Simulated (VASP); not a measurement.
**InAs: single point with HSE06**

The system is InAs.

```xyz
2
Lattice="0.0000 3.0891 3.0546 3.0891 0.0000 3.0546 3.0891 3.0891 0.0000" Properties=species:S:1:pos:R:3 pbc="T T T"
In    0.0000    0.0000    0.0000
As    1.5446    1.5446    1.5273
```

This cell differs from its parent crystal: biaxial xy strain +1.1%.

| Property | Result |
| --- | --- |
| Program | VASP 6.6.1 |
| Task | single point |
| Functional | HSE06 |
| Potentials or basis | VASP PAW PBE potentials, release 64 (In_d, As) |
| Cutoff | 520 eV |
| k mesh | 6 × 6 × 6 |
| Occupations | fermi-dirac, width 0.02 eV |
| Spin | no spin polarisation |

| Property | Result |
| --- | --- |
| Pressure | -1.5 GPa |
| Band gap on the k mesh | 0.18 eV |

Stress tensor (GPa, compression positive):
```
-1.62  0.00  0.00
 0.00 -1.62  0.00
 0.00  0.00 -1.17
```

Levels at points of the mesh, in eV from the valence-band top:
| k point | band 6 | band 7 | band 8 | band 9 | band 10 | band 11 | band 12 | band 13 |
| --- | --- | --- | --- | --- | --- | --- | --- | --- |
| (0.00, 0.00, 0.00) | -12.72 | -0.05 | -0.05 | 0.00 | 0.18 | 4.58 | 4.61 | 4.61 |
| (0.50, 0.00, 0.00) | -11.28 | -6.01 | -1.06 | -0.99 | 1.47 | 5.34 | 5.42 | 7.59 |
| (0.50, 0.50, 0.00) | -10.71 | -6.07 | -2.42 | -2.42 | 2.13 | 2.60 | 9.95 | 10.05 |
| (0.50, 0.00, 0.50) | -10.74 | -6.14 | -2.36 | -2.35 | 2.18 | 2.70 | 9.86 | 10.00 |

Run time: 74 min on 2 MPI ranks on Intel(R) Xeon(R) Platinum 8259CL CPU @ 2.50GHz (Skylake/Cascade Lake), on a shared host, peak memory 0.32 GiB a rank.

Caveat: the cell differs from its parent crystal (biaxial xy strain +1.1%); the PAW data sets were made with another functional, which shifts forces and pressure a little; spin-orbit coupling is left out, which moves the levels of the heavy elements.
